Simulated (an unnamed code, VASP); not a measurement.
## C: VASP beside the unnamed code

```xyz
2
Lattice="1.2521 0.7229 3.4127 -1.2521 0.7229 3.4127 0.0000 -1.4458 3.4127" Properties=species:S:1:pos:R:3 pbc="T T T"
C     0.0000    0.0000    1.6790
C     0.0000    0.0000    8.5589
```

Change from the starting cell: volume scaled by 1.06.

Alike in both runs: task single point; functional PBEsol; k mesh 17 × 17 × 17; occupations fermi-dirac, width 0.03 eV; no spin polarisation.

|  | VASP | unnamed code |
| --- | --- | --- |
| version | VASP 6.6.1 | unnamed code |
| potentials or method | VASP PAW PBE potentials, release 64 (C), cutoff 520 eV | all-electron LAPW, scalar-relativistic |

```csv
,VASP,unnamed code,unnamed code less VASP
pressure (GPa),-13.2,-13.9,-0.63
"traceless stress, the component that is largest in VASP (GPa)",13.63,14.34,+0.708
rms of the force components (eV/Å),0.516,0.519,+0.0027
```

VASP's potentials were made for PBE, not for PBEsol. Atom by atom the forces differ by 0.003 eV/Å (rms over components). The unnamed code ran all-electron here, and VASP with PAW potentials.

Time and hardware:

- unnamed code: 25 s of wall time on 1 thread of an Intel Xeon 6975P-C (Granite Rapids), started by `dft run input.yaml --threads 1 --pin off --max-ram 3072MiB --backend cpu --events-out ev --progress --plain --runs-dir out`.

Each run was timed once on a shared host, so it is rough. A time includes anything else that the run computed. The unnamed code was a development build.
